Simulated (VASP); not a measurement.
# Pd (C2/m) in VASP: single point with LDA

Aim: the single point of Pd with LDA.

All numbers are computed with VASP 6.6.1; they aren't measurements. Logs are shortened: lines on timing, memory, paths and dates and some standing lists are left out, and cuts for length are marked.

## 1. The cell of the first run

It takes space group C2/m (No. 12, monoclinic). The conventional cell has a = 4.847 Å, b = 2.798 Å, c = 4.533 Å, α = 90.00°, β = 90.00°, γ = 90.00°. Within 2.6 Å of Pd (site symmetry m) lie 3 Pd at 1.95 to 2.48 Å.

## 2. Single point, LDA

INCAR reads:

```
ALGO = Normal
EDIFF = 1E-6
ENCUT = 630
GGA = CA
GGA_COMPAT = False
ISIF = 2
ISMEAR = -1
LASPH = True
LCHARG = True
LELF = True
LREAL = False
LVHAR = True
LWAVE = False
NBANDS = 25
NELM = 120
PREC = Accurate
SIGMA = 0.05
```

KPOINTS reads:

```
k-points
0
Gamma
  12 12 7
```

POSCAR reads:

```
Pd
1.0
    2.7983685316      0.0000000000      0.0000000000
   -1.3991842658      2.4234582375      0.0000000000
    0.0000000000      0.0000000000      4.5333570212
Pd
2
Direct
    0.2333333333      0.6166666667      0.1750000000
    0.7666666667      0.3833333333      0.8250000000
```

Potentials or basis: VASP PAW LDA potentials, release 64 (Pd_sv_GW).

Launch:

```bash
$ cat potpaw_LDA.64/Pd_sv_GW/POTCAR > POTCAR
$ mpirun -np 1 vasp_std > vasp.out
```

OUTCAR:

```text
EDIFF = 1E-6
   ENCUT = 630
   GGA = CA
   ISIF = 2
   ISMEAR = -1
   LASPH = True
   LREAL = False
   NELM = 120
   PREC = Accurate

 ion  position               nearest neighbor table
   1  0.233  0.617  0.175-   2 1.95   2 2.48   2 2.48
   2  0.767  0.383  0.825-   1 1.95   1 2.48   1 2.48

  LATTYP: Found a hexagonal cell.
 ALAT       =     2.7983685316
 C/A-ratio  =     1.6200000000

  Lattice vectors:

 A1 = (   2.7983685316,   0.0000000000,   0.0000000000)
 A2 = (  -1.3991842658,   2.4234582375,   0.0000000000)
 A3 = (   0.0000000000,   0.0000000000,   4.5333570212)

Analysis of symmetry for initial positions (statically):
=====================================================================
 Subroutine PRICEL returns:
 Original cell was already a primitive cell.

 Routine SETGRP: Setting up the symmetry group for a
 hexagonal supercell.

 Subroutine GETGRP returns: Found  4 space group operations
 (whereof  4 operations were pure point group operations)
 out of a pool of 24 trial point group operations.

The static configuration has the point symmetry C_2h.

Analysis of symmetry for dynamics (positions and initial velocities):
=====================================================================
 Subroutine PRICEL returns:
 Original cell was already a primitive cell.

 Routine SETGRP: Setting up the symmetry group for a
 hexagonal supercell.

 Subroutine GETGRP returns: Found  4 space group operations
 (whereof  4 operations were pure point group operations)
 out of a pool of 24 trial point group operations.

The dynamic configuration has the point symmetry C_2h.

 Subroutine INISYM returns: Found  4 space group operations
 (whereof  4 operations are pure point group operations),
 and found     1 'primitive' translations

----------------------------------------------------------------------------------------

                                     Primitive cell

  volume of cell :      30.7440

  direct lattice vectors                    reciprocal lattice vectors
     2.798368532  0.000000000  0.000000000     0.357351074  0.206316739  0.000000000
    -1.399184266  2.423458237  0.000000000     0.000000000  0.412633477  0.000000000
     0.000000000  0.000000000  4.533357021     0.000000000  0.000000000  0.220587083

  length of vectors
     2.798368532  2.798368532  4.533357021     0.412633477  0.412633477  0.220587083

[... 74 lines left out ...]
   ISPIN  =      1    spin polarized calculation?
   LNONCOLLINEAR =      F non collinear calculations
   LSORBIT =      F    spin-orbit coupling
   LASPH  =      T    aspherical Exc in radial PAW
   ENCUT  =  630.0 eV  46.30 Ry    6.80 a.u.   5.73  5.73  9.28*2*pi/ulx,y,z
   NELM   =    120;   NELMIN=  2; NELMDL= -5     # of ELM steps
   EDIFF  = 0.1E-05   stopping-criterion for ELM
   LREAL  =      F    real-space projection
   EDIFFG = 0.1E-04   stopping-criterion for IOM
   NSW    =      0    number of steps for IOM
   IBRION =     -1    ionic relax: 0-MD 1-quasi-New 2-CG
   NFREE  =      0    steps in history (QN), initial steepest desc. (CG)
   ISIF   =      2    stress and relaxation
   ISYM   =      2    0-nonsym 1-usesym 2-fastsym
   POTIM  = 0.5000    time-step for ionic-motion
   TEBEG  =    0.0;   TEEND  =   0.0 temperature during run
   PSTRESS=    0.0 pullay stress
   NELECT =      36.0000    total number of electrons
   NUPDOWN=      -1.0000    fix difference up-down
   EMIN   =  10.00;   EMAX   =-10.00  energy-range for DOS
   EFERMI =   0.00;   METHOD = LEGACY
   ISMEAR =    -1;   SIGMA  =   0.05  broadening in eV -4-tet -1-fermi 0-gaus
   EFERMI_NEDOS =   21; number of points for ismear=-14 and -15
   IALGO  =     38    algorithm
   IMIX   =      4    mixing-type and parameters
     AMIX     =   0.40;   BMIX     =  1.00
     AMIX_MAG =   1.60;   BMIX_MAG =  1.00
  volume/ion in A,a.u.               =      15.37       103.74
  Fermi-wavevector in a.u.,A,eV,Ry     =   1.725529  3.260777 40.510661  2.977450
  Thomas-Fermi vector in A             =   2.801012
   LORBIT       =      0    0 simple, 1 ext, 2 COOP (PROOUT), +10 PAW based schemes
   GGA     = CA    functional components
   LHFCALC =     F    Hartree Fock is set to
   AEXX    =    0.0000 exact exchange contribution
   IVDW    =     0    specifies the selected vdW correction
   LEPSILON=     F    determine dielectric tensor
   LRPA    =     F    only Hartree local field effects (RPA)
 non-spin polarized calculation
  energy-cutoff  :      630.00
  volume of cell :       30.74
 maximum number of plane-waves:      1116
   NGX = 11   NGY = 11   NGZ = 19

 number of electron      36.0000001 magnetization

 Free energy of the ion-electron system (eV)
  ---------------------------------------------------
  ext. energy  EPLUGINS =         0.00000000
  ---------------------------------------------------
  free energy    TOTEN  =        -5.79988352 eV

  energy without entropy =       -5.78283531  energy(sigma->0) =       -5.79135942

 E-fermi :   8.2673     XC(G=0): -13.3575

 val. band max:        8.2610454002   @ k =  -0.2500  -0.0833   0.4286
 cond. band min:       8.2752524501   @ k =  -0.1667  -0.4167   0.2857
 fundamental gap:      0.0142070499
 Fermi energy:         8.2673311124

 k-point     1 :       0.0000    0.0000    0.0000
  band No.  band energies     occupation
      1     -76.5822      2.00000
      2     -75.9879      2.00000
      3     -44.0584      2.00000
      4     -42.0300      2.00000
      5     -41.9944      2.00000
      6     -41.9786      2.00000
[... 661 lines left out ...]
     24      22.9423      0.00000
     25      23.8013      0.00000

 [... further k-points ...]

------------------------ aborting loop because EDIFF is reached ----------------------------------------

  FORCE on cell =-STRESS in cart. coord.  units (eV):
  Direction    XX          YY          ZZ          XY          YZ          ZX
  --------------------------------------------------------------------------------------
  -------------------------------------------------------------------------------------
  Total        9.9646375      4.1615914     21.2028105      5.0255854      6.5028014     11.2631824
  in kB      519.2921000    216.8750777   1104.9525857    261.9008239    338.8837147    586.9638124
  external PRESSURE =     613.7065878 kB  Pullay stress =       0.0000000 kB

 VOLUME and BASIS-vectors are now :
 -----------------------------------------------------------------------------
  energy-cutoff  :      630.00
  volume of cell :       30.74
      direct lattice vectors                 reciprocal lattice vectors
     2.798368532  0.000000000  0.000000000     0.357351074  0.206316739  0.000000000
    -1.399184266  2.423458237  0.000000000     0.000000000  0.412633477  0.000000000
     0.000000000  0.000000000  4.533357021     0.000000000  0.000000000  0.220587083

 POSITION                                       TOTAL-FORCE (eV/Angst)
 -----------------------------------------------------------------------------------
     -0.20988      1.49447      0.79334         7.106586      4.102989     15.844101
      1.60906      0.92899      3.74002        -7.106586     -4.102989    -15.844101
 -----------------------------------------------------------------------------------
    total drift:                               -0.000000      0.000000     -0.000000

  FREE ENERGIE OF THE ION-ELECTRON SYSTEM (eV)
  ---------------------------------------------------
  free  energy   TOTEN  =        -5.7998835226 eV

  energy  without entropy=       -5.7828353111  energy(sigma->0) =       -5.79135942
```

stdout:

```text
POSCAR found type information on POSCAR Pd
 POSCAR found :  1 types and       2 ions
 scaLAPACK will be used
 LDA part: xc-table for (Slater(with rela. corr.)+CA(PZ))
 , standard interpolation
 POSCAR, INCAR and KPOINTS ok, starting setup
 FFT: planning ... GRIDC
 FFT: planning ... GRID_SOFT
 FFT: planning ... GRID
 WAVECAR not read
 entering main loop
```

Run time: 99 s. Hardware: 1 thread of Intel Xeon 6975P-C (Granite Rapids), shared host; peak memory 0.37 GiB.

What came out:

```yaml
Free_energy: -5.7999 eV
Pressure: 61.4 GPa
Largest_force: 17.843 eV/Å
Band_gap_on_the_k_mesh: zero (bands 18 and 19 overlap by 0.98 eV)
```

Forces in eV/Å, atoms in the order of the input:
```
Pd    7.107   4.103  15.844
Pd   -7.107  -4.103 -15.844
```

Caveat: the stress differs along the axes, from 22 to 110 GPa; forces of over 1 eV/Å act on the atoms, so gaps and moduli don't describe the material at rest.
